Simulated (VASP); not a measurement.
# MoSeO in VASP: a series of runs

Aim: see how the results for MoSeO move with the level of theory and the settings. Levels: PBE, HSE06. Tasks: single point.

Everything below comes from runs of VASP 6.6.1. Logs are shortened: lines on timing, memory, paths and dates and some standing lists are left out, and cuts for length are marked.

## (1) The cell of the first run

The cell holds a slab with vacuum, 3 atoms: a = 3.058 Å, b = 3.058 Å, c = 30.155 Å, α = 90.00°, β = 90.00°, γ = 120.00°.

## (2) Single point, PBE

INCAR

```
PREC     = Accurate       # precision mode
ENCUT    = 520            # plane-wave cutoff, eV
EDIFF    = 1E-6           # SCF threshold, eV
ISMEAR   = 0              # smearing method
SIGMA    = 0.01           # smearing width, eV
LREAL    = False          # projectors in reciprocal space
LASPH    = True           # aspherical terms in the spheres
NELM     = 120            # most SCF steps
ALGO     = Normal         # electronic algorithm
ISIF     = 2              # what is computed and relaxed
LWAVE    = False          # write WAVECAR
LCHARG   = True           # write CHGCAR
LDIPOL   = True         
IDIPOL   = 3            
DIPOL    = 0.5 0.5 0.298
GGA      = PE             # functional
LELF     = True           # ELF
LVHAR    = True         
LVACPOTAV= True         
NBANDS   = 20             # bands
GGA_COMPAT= False        
NELMDL   = -8
```

KPOINTS

```
Automatic mesh
0
Gamma
  6 6 1
```

POSCAR

```
MoSeO
1.0
    3.0577182071      0.0000000000      0.0000000000
   -1.5288591036      2.6480616449      0.0000000000
    0.0000000000      0.0000000000     30.1549739584
Mo O Se
1 1 1
Direct
    0.3333333333      0.6666666667      0.3056664752
    0.6666666667      0.3333333333      0.3422271493
    0.6666666667      0.3333333333      0.2474810502
```

Potentials or basis: VASP PAW PBE potentials, release 64 (Mo_sv, O, Se).

Started as:

```sh
$ cat potpaw_PBE.64/Mo_sv/POTCAR potpaw_PBE.64/O/POTCAR potpaw_PBE.64/Se/POTCAR > POTCAR
$ mpirun -np 1 vasp_std > vasp.out
```

OUTCAR:

```text
PREC = Accurate
   ENCUT = 520
   EDIFF = 1E-6
   ISMEAR = 0
   LREAL = False
   LASPH = True
   NELM = 120
   ISIF = 2
   GGA = PE
   NELMDL = -8

 ion  position               nearest neighbor table
   1  0.333  0.667  0.306-   2 2.08   2 2.08   2 2.08   3 2.49   3 2.49   3 2.49
   2  0.667  0.333  0.342-   1 2.08   1 2.08   1 2.08
   3  0.667  0.333  0.247-   1 2.49   1 2.49   1 2.49

  LATTYP: Found a hexagonal cell.
 ALAT       =     3.0577182071
 C/A-ratio  =     9.8619205290

  Lattice vectors:

 A1 = (   3.0577182071,   0.0000000000,   0.0000000000)
 A2 = (  -1.5288591036,   2.6480616449,   0.0000000000)
 A3 = (   0.0000000000,   0.0000000000,  30.1549739584)

Analysis of symmetry for initial positions (statically):
=====================================================================
 Subroutine PRICEL returns:
 Original cell was already a primitive cell.

 Routine SETGRP: Setting up the symmetry group for a
 hexagonal supercell.

 Subroutine GETGRP returns: Found  6 space group operations
 (whereof  6 operations were pure point group operations)
 out of a pool of 24 trial point group operations.

The static configuration has the point symmetry C_3v.

Analysis of symmetry for dynamics (positions and initial velocities):
=====================================================================
 Subroutine PRICEL returns:
 Original cell was already a primitive cell.

 Routine SETGRP: Setting up the symmetry group for a
 hexagonal supercell.

 Subroutine GETGRP returns: Found  6 space group operations
 (whereof  6 operations were pure point group operations)
 out of a pool of 24 trial point group operations.

The dynamic configuration has the point symmetry C_3v.

 Subroutine INISYM returns: Found  6 space group operations
 (whereof  6 operations are pure point group operations),
 and found     1 'primitive' translations

----------------------------------------------------------------------------------------

                                     Primitive cell

  volume of cell :     244.1656

  direct lattice vectors                    reciprocal lattice vectors
     3.057718207  0.000000000  0.000000000     0.327041255  0.188817357  0.000000000
    -1.528859104  2.648061645  0.000000000     0.000000000  0.377634713  0.000000000
     0.000000000  0.000000000 30.154973958     0.000000000  0.000000000  0.033162025

  length of vectors
     3.057718207  3.057718207 30.154973958     0.377634713  0.377634713  0.033162025

  position of ions in fractional coordinates (direct lattice)
     0.333333333  0.666666667  0.305666475
     0.666666667  0.333333333  0.342227149
     0.666666667  0.333333333  0.247481050

  ion indices of the primitive-cell ions
   primitive index   ion index
                 1           1
                 2           2
                 3           3

----------------------------------------------------------------------------------------

 KPOINTS: Automatic mesh

Automatic generation of k-mesh.
 Grid dimensions read from file:
 generate k-points for:    6    6    1

 Generating k-lattice:

  Cartesian coordinates                     Fractional coordinates (reciprocal lattice)
     0.054506876  0.031469559  0.000000000     0.166666667  0.000000000  0.000000000
     0.000000000  0.062939119  0.000000000     0.000000000  0.166666667  0.000000000
     0.000000000  0.000000000  0.033162025     0.000000000  0.000000000  1.000000000

  Length of vectors
     0.062939119  0.062939119  0.033162025

  Shift w.r.t. Gamma in fractional coordinates (k-lattice)
     0.000000000  0.000000000  0.000000000

 Subroutine IBZKPT returns following result:
 ===========================================

 Found      7 irreducible k-points:

 Following reciprocal coordinates:
            Coordinates               Weight
  0.000000  0.000000  0.000000      1.000000
  0.166667  0.000000  0.000000      6.000000
  0.333333 -0.000000  0.000000      6.000000
  0.500000 -0.000000  0.000000      3.000000
  0.166667  0.166667  0.000000      6.000000
  0.333333  0.166667  0.000000     12.000000
  0.333333  0.333333  0.000000      2.000000
   k-points           NKPTS =      7   k-points in BZ     NKDIM =      7   number of bands    NBANDS=     20
   number of dos      NEDOS =    301   number of ions     NIONS =      3
   total plane-waves  NPLWV = 129024
   dimension x,y,z NGX =    24 NGY =   24 NGZ =  224
   dimension x,y,z NGXF=    48 NGYF=   48 NGZF=  448
   ions per type =               1   1   1
   NGX,Y,Z   is equivalent  to a cutoff of  13.05, 13.05, 12.35 a.u.
   NGXF,Y,Z  is equivalent  to a cutoff of  26.10, 26.10, 24.70 a.u.
 SYSTEM =  unknown system
   PREC   = accura    normal or accurate (medium, high low for compatibility)
   ISTART =      0    job   : 0-new  1-cont  2-samecut
   ICHARG =      2    charge: 1-file 2-atom 10-const
   ISPIN  =      1    spin polarized calculation?
   LNONCOLLINEAR =      F non collinear calculations
   LSORBIT =      F    spin-orbit coupling
   LASPH  =      T    aspherical Exc in radial PAW
   ENCUT  =  520.0 eV  38.22 Ry    6.18 a.u.   5.69  5.69 56.07*2*pi/ulx,y,z
   NELM   =    120;   NELMIN=  2; NELMDL= -8     # of ELM steps
   EDIFF  = 0.1E-05   stopping-criterion for ELM
   LREAL  =      F    real-space projection
   EDIFFG = 0.1E-04   stopping-criterion for IOM
   NSW    =      0    number of steps for IOM
   IBRION =     -1    ionic relax: 0-MD 1-quasi-New 2-CG
   NFREE  =      0    steps in history (QN), initial steepest desc. (CG)
   ISIF   =      2    stress and relaxation
   ISYM   =      2    0-nonsym 1-usesym 2-fastsym
   POTIM  = 0.5000    time-step for ionic-motion
   TEBEG  =    0.0;   TEEND  =   0.0 temperature during run
   PSTRESS=    0.0 pullay stress
   NELECT =      26.0000    total number of electrons
   NUPDOWN=      -1.0000    fix difference up-down
   EMIN   =  10.00;   EMAX   =-10.00  energy-range for DOS
   EFERMI =   0.00;   METHOD = LEGACY
   ISMEAR =     0;   SIGMA  =   0.01  broadening in eV -4-tet -1-fermi 0-gaus
   EFERMI_NEDOS =   21; number of points for ismear=-14 and -15
   IALGO  =     38    algorithm
   IMIX   =      4    mixing-type and parameters
     AMIX     =   0.40;   BMIX     =  1.00
     AMIX_MAG =   1.60;   BMIX_MAG =  1.00
  volume/ion in A,a.u.               =      81.39       549.24
  Fermi-wavevector in a.u.,A,eV,Ry     =   0.775957  1.466347  8.192199  0.602110
  Thomas-Fermi vector in A             =   1.878334
   LORBIT       =      0    0 simple, 1 ext, 2 COOP (PROOUT), +10 PAW based schemes
   GGA     = PE    functional components
   LHFCALC =     F    Hartree Fock is set to
   AEXX    =    0.0000 exact exchange contribution
   IVDW    =     0    specifies the selected vdW correction
   LEPSILON=     F    determine dielectric tensor
   LRPA    =     F    only Hartree local field effects (RPA)
 non-spin polarized calculation
 Gauss-broadening in eV      SIGMA  =   0.01
  energy-cutoff  :      520.00
  volume of cell :      244.17
 maximum number of plane-waves:      6605
 NGX is ok and might be reduce to    24
   NGX = 11   NGY = 11   NGZ =113

 number of electron      26.0000003 magnetization

 dipolmoment           0.000000      0.000000      0.101859 electrons x Angstroem

 Free energy of the ion-electron system (eV)
  ---------------------------------------------------
  ext. energy  EPLUGINS =         0.00000000
  ---------------------------------------------------
  free energy    TOTEN  =       -22.77149039 eV

  energy without entropy =      -22.77149039  energy(sigma->0) =      -22.77149039

 E-fermi :  -2.8304     XC(G=0):  -2.4451

 val. band max:       -2.9144747094   @ k =   0.0000   0.0000   0.0000
 cond. band min:      -2.1268729978   @ k =   0.3333   0.3333   0.0000
 fundamental gap:      0.7876017116
 Fermi energy:        -2.8303923061

 k-point     1 :       0.0000    0.0000    0.0000
  band No.  band energies     occupation
      1     -64.8797      2.00000
      2     -39.0771      2.00000
      3     -38.6920      2.00000
      4     -38.6920      2.00000
      5     -21.9015      2.00000
      6     -18.3774      2.00000
[... 12 lines left out ...]
     19       1.4097      0.00000
     20       1.7717      0.00000

 k-point     2 :       0.1667    0.0000    0.0000
  band No.  band energies     occupation
      1     -64.8639      2.00000
      2     -39.0469      2.00000
      3     -38.8400      2.00000
      4     -38.7238      2.00000
      5     -21.7748      2.00000
      6     -18.0201      2.00000
[... 12 lines left out ...]
     19       2.0403      0.00000
     20       2.6352      0.00000

 k-point     3 :       0.3333   -0.0000    0.0000
  band No.  band energies     occupation
      1     -64.8320      2.00000
      2     -39.1303      2.00000
      3     -38.9820      2.00000
      4     -38.7869      2.00000
      5     -21.5851      2.00000
      6     -17.0500      2.00000
[... 12 lines left out ...]
     19       3.7993      0.00000
     20       4.2390      0.00000

 k-point     4 :       0.5000   -0.0000    0.0000
  band No.  band energies     occupation
      1     -64.8160      2.00000
      2     -39.2686      2.00000
      3     -38.9516      2.00000
      4     -38.8181      2.00000
      5     -21.5190      2.00000
      6     -16.3358      2.00000
[... 12 lines left out ...]
     19       4.4060      0.00000
     20       5.1458      0.00000

 k-point     5 :       0.1667    0.1667    0.0000
  band No.  band energies     occupation
      1     -64.8400      2.00000
      2     -39.0372      2.00000
      3     -38.9932      2.00000
      4     -38.7993      2.00000
      5     -21.6221      2.00000
      6     -17.3391      2.00000
[... 12 lines left out ...]
     19       3.2282      0.00000
     20       3.8827      0.00000

 k-point     6 :       0.3333    0.1667    0.0000
  band No.  band energies     occupation
      1     -64.8160      2.00000
      2     -39.1982      2.00000
      3     -38.9518      2.00000
      4     -38.8930      2.00000
      5     -21.5078      2.00000
      6     -16.3701      2.00000
[... 12 lines left out ...]
     19       4.9490      0.00000
     20       5.5935      0.00000

 k-point     7 :       0.3333    0.3333    0.0000
  band No.  band energies     occupation
      1     -64.8080      2.00000
      2     -39.1389      2.00000
      3     -39.0417      2.00000
      4     -38.9363      2.00000
      5     -21.4674      2.00000
      6     -15.9658      2.00000
[... 12 lines left out ...]
     19       5.5954      0.00000
     20       7.2497      0.00000

------------------------ aborting loop because EDIFF is reached ----------------------------------------

  FORCE on cell =-STRESS in cart. coord.  units (eV):
  Direction    XX          YY          ZZ          XY          YZ          ZX
  --------------------------------------------------------------------------------------
  -------------------------------------------------------------------------------------
  Total        0.7667071      0.7667071      0.9832956     -0.0000000      0.0000000     -0.0000000
  in kB        5.0310144      5.0310144      6.4522347     -0.0000000      0.0000000     -0.0000000
  external PRESSURE =       5.5047545 kB  Pullay stress =       0.0000000 kB

 VOLUME and BASIS-vectors are now :
 -----------------------------------------------------------------------------
  energy-cutoff  :      520.00
  volume of cell :      244.17
      direct lattice vectors                 reciprocal lattice vectors
     3.057718207  0.000000000  0.000000000     0.327041255  0.188817357  0.000000000
    -1.528859104  2.648061645  0.000000000     0.000000000  0.377634713  0.000000000
     0.000000000  0.000000000 30.154973958     0.000000000  0.000000000  0.033162025

 POSITION                                       TOTAL-FORCE (eV/Angst)
 -----------------------------------------------------------------------------------
     -0.00000      1.76537      9.21736        -0.000000     -0.000000      0.109263
      1.52886      0.88269     10.31985        -0.000000      0.000000      0.286870
      1.52886      0.88269      7.46278         0.000000      0.000000     -0.396133
 -----------------------------------------------------------------------------------
    total drift:                                0.000000     -0.000000      0.000876

  FREE ENERGIE OF THE ION-ELECTRON SYSTEM (eV)
  ---------------------------------------------------
  free  energy   TOTEN  =       -22.7714903871 eV

  energy  without entropy=      -22.7714903871  energy(sigma->0) =      -22.77149039

 vacuum level on the upper side and lower side of the slab         3.481         1.205
```

Wall time 1.9 min (1 thread of Intel Xeon 8481C, shared host); peak memory 0.36 GiB.

Results:

```yaml
Free_energy: -22.7715 eV
Largest_force: 0.396 eV/Å
Band_gap_on_the_k_mesh: 0.79 eV (least direct gap 1.98 eV)
```

Forces in eV/Å, atoms in the order of the input:
```
Mo   0.000  0.000  0.109
O    0.000  0.000  0.287
Se   0.000  0.000 -0.396
```

Levels at points of the mesh, in eV from the valence-band top:
```
           k point  band 9  band 10  band 11  band 12  band 13  band 14  band 15  band 16  band 17  band 18
(0.00, 0.00, 0.00)   -5.15    -3.72    -1.80    -1.80     0.00     2.01     2.01     2.93     2.93     3.48
(0.50, 0.00, 0.00)   -4.95    -4.79    -2.97    -1.89    -1.15     1.37     1.83     2.82     3.73     6.14
```

## (3) Single point, HSE06

POSCAR is that of step 2.

INCAR.step1

```
SYSTEM = MoSeO
ALGO = Normal
DIPOL = 0.5 0.5 0.298
EDIFF = 1E-5
ENCUT = 520
GGA = PE
GGA_COMPAT = .FALSE.
IDIPOL = 3
ISIF = 2
ISMEAR = 0
LASPH = .TRUE.
LCHARG = .FALSE.
LDIPOL = .TRUE.
LREAL = .FALSE.
LWAVE = .TRUE.
NBANDS = 20
NELM = 120
NELMDL = -8
PREC = Accurate
SIGMA = 0.01
```

INCAR.step2

```
SYSTEM = MoSeO
ALGO = Normal
DIPOL = 0.5 0.5 0.298
EDIFF = 1E-6
ENCUT = 520
GGA = PE
GGA_COMPAT = .FALSE.
HFSCREEN = 0.2079
IDIPOL = 3
ISIF = 2
ISMEAR = 0
ISTART = 1
LASPH = .TRUE.
LCHARG = .FALSE.
LDIPOL = .TRUE.
LHFCALC = .TRUE.
LREAL = .FALSE.
LWAVE = .FALSE.
NBANDS = 20
NELM = 120
PREC = Accurate
PRECFOCK = Normal
SIGMA = 0.01
```

KPOINTS

```
k-points
0
G
  3 3 1
  0 0 0
```

Potentials or basis: VASP PAW PBE potentials, release 64 (Mo_sv, O, Se).

Started as:

```sh
$ cat potpaw_PBE.64/Mo_sv/POTCAR potpaw_PBE.64/O/POTCAR potpaw_PBE.64/Se/POTCAR > POTCAR
$ cp INCAR.step1 INCAR
$ mpirun -np 1 vasp_std > vasp.out
$ cp INCAR.step2 INCAR
$ mpirun -np 1 vasp_std > vasp.out
```

OUTCAR:

```text
SYSTEM = MoSeO
   EDIFF = 1E-6
   ENCUT = 520
   GGA = PE
   HFSCREEN = 0.2079
   ISIF = 2
   ISMEAR = 0
   ISTART = 1
   LASPH = .TRUE.
   LHFCALC = .TRUE.
   LREAL = .FALSE.
   NELM = 120
   PREC = Accurate
   PRECFOCK = Normal

 ion  position               nearest neighbor table
   1  0.333  0.667  0.306-   2 2.08   2 2.08   2 2.08   3 2.49   3 2.49   3 2.49
   2  0.667  0.333  0.342-   1 2.08   1 2.08   1 2.08
   3  0.667  0.333  0.247-   1 2.49   1 2.49   1 2.49

  LATTYP: Found a hexagonal cell.
 ALAT       =     3.0577182071
[... 255 lines left out ...]
  --------------------------------------------------------------------------------------
  -------------------------------------------------------------------------------------
  Total       -1.2752794     -1.2752794     -1.7431957      0.0000000      0.0000000      0.0000000
  in kB       -8.3681880     -8.3681880    -11.4385826      0.0000000      0.0000000      0.0000000
  external PRESSURE =      -9.3916528 kB  Pullay stress =       0.0000000 kB

 VOLUME and BASIS-vectors are now :
 -----------------------------------------------------------------------------
  energy-cutoff  :      520.00
  volume of cell :      244.17
      direct lattice vectors                 reciprocal lattice vectors
     3.057718207  0.000000000  0.000000000     0.327041255  0.188817357  0.000000000
    -1.528859104  2.648061645  0.000000000     0.000000000  0.377634713  0.000000000
     0.000000000  0.000000000 30.154973958     0.000000000  0.000000000  0.033162025

 POSITION                                       TOTAL-FORCE (eV/Angst)
 -----------------------------------------------------------------------------------
     -0.00000      1.76537      9.21736         0.000000      0.000000      0.205400
      1.52886      0.88269     10.31985        -0.000000     -0.000000     -0.716342
      1.52886      0.88269      7.46278        -0.000000     -0.000000      0.510943
 -----------------------------------------------------------------------------------
    total drift:                               -0.000003      0.000001      0.001965

  FREE ENERGIE OF THE ION-ELECTRON SYSTEM (eV)
  ---------------------------------------------------
  free  energy   TOTEN  =       -27.7875473461 eV

  energy  without entropy=      -27.7875473461  energy(sigma->0) =      -27.78754735

 vacuum level on the upper side and lower side of the slab         3.559         1.128
```

Run time: 4.1 min. Hardware: 1 thread of Intel Xeon 8481C, shared host; peak memory 0.49 GiB.

What came out:

| Item | Value |
| --- | --- |
| Free energy | -27.7875 eV |
| Largest force | 0.716 eV/Å |
| Band gap on the k mesh | 1.47 eV (least direct gap 2.65 eV) |

Forces in eV/Å, atoms in the order of the input:
```
Mo   0.000  0.000  0.205
O    0.000  0.000 -0.716
Se   0.000  0.000  0.511
```

Levels at points of the mesh, in eV from the valence-band top:
| k point | band 11 | band 12 | band 13 | band 14 | band 15 | band 16 |
| --- | --- | --- | --- | --- | --- | --- |
| (0.00, 0.00, 0.00) | -1.95 | -1.95 | 0.00 | 2.92 | 2.92 | 3.69 |

Caveat: the k points lie up to 0.79 Å⁻¹ apart; the PAW data sets were made with another functional, which shifts forces and pressure a little.
